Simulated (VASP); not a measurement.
Wanted: the native input for a VASP 6.6.1 run.

| Property | Result |
| --- | --- |
| Task | single point |
| Functional | PBE |
| Potentials or basis | VASP PAW PBE potentials, release 64 (In_d, Ga_d, N) |
| Cutoff | 520 eV |
| k mesh | 10 × 10 × 10 |
| Occupations | gaussian, width 0.1 eV |
| Spin | collinear spin |
| Starting moments | [0.0, 0.0, 0.0, 2.29, 0.0, 0.0] μB |
| Dipole correction | no |
| Further INCAR settings | ALGO = Normal; EDIFF = 1e-07; NBANDS = 40 |

The structure of InGa2N3 lies in POSCAR:

```
InGa2N3
1.0
   -3.0572359761      3.0572359761      3.4297336843
    3.0572359761     -3.0572359761      3.4297336843
    3.0572359761      3.0572359761     -3.4297336843
In Ga N
1 2 3
Direct
    0.5000000000      0.5000000000      0.0000000000
    0.7500000000      0.2500000000      0.5000000000
    0.2500000000      0.7500000000      0.5000000000
    0.0000000000      0.0000000000      0.0000000000
    0.5000000000      0.0000000000      0.5000000000
    0.0000000000      0.5000000000      0.5000000000
```

The cell was generated, and may not be a known phase.

These files were run (other wordings do the same):

INCAR

```
SYSTEM = InGa2N3
PREC = Accurate
ENCUT = 520
EDIFF = 1E-7
ISMEAR = 0
SIGMA = 0.1
LREAL = .FALSE.
LASPH = .TRUE.
NELM = 150
ALGO = Normal
ISIF = 2
LWAVE = .FALSE.
LCHARG = .TRUE.
ISPIN = 2
MAGMOM = 0 0 0 2.29 0 0
LORBIT = 11
GGA = PE
LVHAR = .TRUE.
NBANDS = 40
KPAR = 4
```

KPOINTS

```
regular mesh
0
G
  10 10 10
  0 0 0
```

Potentials or basis: VASP PAW PBE potentials, release 64 (In_d, Ga_d, N).

The run is started by

```console
$ cat potpaw_PBE.64/In_d/POTCAR potpaw_PBE.64/Ga_d/POTCAR potpaw_PBE.64/N/POTCAR > POTCAR
$ mpirun -np 4 vasp_std > vasp.out
```

Results of the run:

The pressure is -0.3 GPa, the band gap on the k mesh is zero (filled and empty bands overlap) and the net moment is 2.01 μB per cell. The site moments are In -0.03; Ga -0.04; N +1.48, +0.05 (each value once) μB and the valence electrons inside the program's atomic spheres are In 11.21; Ga 11.90; N 3.31, 3.72 (each value once).

Caveat: spin-orbit coupling is left out, which moves the levels of the heavy elements.

Wall time 3.9 min on 4 MPI ranks on Intel(R) Xeon(R) 6975P-C (Granite Rapids) (shared host), peak memory 0.85 GiB a rank.
